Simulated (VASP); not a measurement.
A run of VASP 6.6.1 is set up as follows.

Contents of INCAR:

```
SYSTEM = PbO2
PREC = Accurate
ENCUT = 600
EDIFF = 1E-7
ISMEAR = 0
SIGMA = 0.1
LREAL = .FALSE.
LASPH = .TRUE.
NELM = 80
ALGO = Normal
ISIF = 3
LWAVE = .FALSE.
LCHARG = .FALSE.
GGA = PS
IBRION = 2
NSW = 100
EDIFFG = -0.002
```

The input KPOINTS:

```
Automatic mesh
0
G
  8 8 10
  0 0 0
```

File POSCAR:

```
PbO2
1.0
    4.9981688301      0.0000000000      0.0000000000
    0.0000000000      4.9981688301      0.0000000000
    0.0000000000      0.0000000000      3.4118055157
Pb O
2 4
Direct
    0.0000000000      0.0000000000      0.0000000000
    0.5000000000      0.5000000000      0.5000000000
    0.3076319544      0.3076319544      0.0000000000
    0.1923680456      0.8076319544      0.5000000000
    0.8076319544      0.1923680456      0.5000000000
    0.6923680456      0.6923680456      0.0000000000
```

Potentials or basis: VASP PAW PBE potentials, release 64 (Pb_d, O).

Launch:

```console
$ cat potpaw_PBE.64/Pb_d/POTCAR potpaw_PBE.64/O/POTCAR > POTCAR
$ mpirun -np 1 vasp_std > vasp.out
```

Problem. Estimate the relaxed cell.

Solution. a = 4.998 Å, b = 4.998 Å, c = 3.414 Å, α = 90.00°, β = 90.00°, γ = 90.00°.

Problem. What does it give for the band gap on the k mesh?

Solution. 0.05 eV (least direct gap 0.09 eV).

Problem. What does it give for the relaxed volume?

Solution. 14.22 Å³/atom.

Final structure:
```cif
data_structure
_symmetry_space_group_name_H-M 'P 1'
_symmetry_Int_Tables_number 1
_cell_length_a 4.9985
_cell_length_b 4.9985
_cell_length_c 3.4140
_cell_angle_alpha 90.000
_cell_angle_beta 90.000
_cell_angle_gamma 90.000
_cell_volume 85.30
loop_
_atom_site_label
_atom_site_type_symbol
_atom_site_fract_x
_atom_site_fract_y
_atom_site_fract_z
_atom_site_occupancy
Pb1 Pb 0.00000 0.00000 0.00000 1
Pb2 Pb 0.50000 0.50000 0.50000 1
O1 O 0.30757 0.30757 0.00000 1
O2 O 0.19243 0.80757 0.50000 1
O3 O 0.80757 0.19243 0.50000 1
O4 O 0.69243 0.69243 0.00000 1
```

Caveat: the PAW data sets were made with another functional, which shifts forces and pressure a little; spin-orbit coupling is left out, which moves the levels of the heavy elements. A k mesh can miss the band edges.

Run time: the PBEsol cell relaxation behind this (6 atoms in its input) took 3.9 min on one MPI rank of Intel Xeon 6975P-C (Granite Rapids). The host was shared, so the time is rough.
